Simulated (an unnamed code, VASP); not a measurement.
# One calculation of C, two programs

```
C
1.0
     0.02843    1.77861    1.77861
     1.77861    0.02843    1.77861
     1.77861    1.77861    0.02843
C
2
Direct
  0.00000 0.00000 0.00000
  0.25000 0.25000 0.25000
```

Change from the starting cell: strained cell.

Alike in both runs: task relaxation of the atoms; functional PBEsol; k mesh 9 × 9 × 9; occupations gaussian, width 0.02 eV; no spin polarisation.

|  | VASP | unnamed code |
| --- | --- | --- |
| version | VASP 6.6.1 | unnamed code |
| potentials or method | VASP PAW PBE potentials, release 64 (C) | scalar-relativistic, plane waves, PAW |
| plane-wave cutoff (eV) | 520 | 600 |
| valence electrons in the cell | 8 | 8 |

```csv
,VASP,unnamed code,unnamed code less VASP
"gap on the k mesh at the Fermi level, each at its own relaxed structure (eV)",4.05,4.06,+0.010
```

VASP's potentials were made for PBE, not for PBEsol, and the unnamed code warns of the same on its side. The unnamed code's warnings: stress scf threshold loose.

How long it took:

- unnamed code: 0.65 s of wall time on 4 threads of an Intel Xeon 6975P-C (Granite Rapids), started by `dft run input.yaml --threads 4 --pin off --max-ram 10240MiB --backend cpu --events-out ev --progress --plain --runs-dir out`.

Each time is that of a single run on a host shared with other jobs, which can slow it. The unnamed code's time covers its whole relaxation, of 3 steps. The unnamed code was a development build.
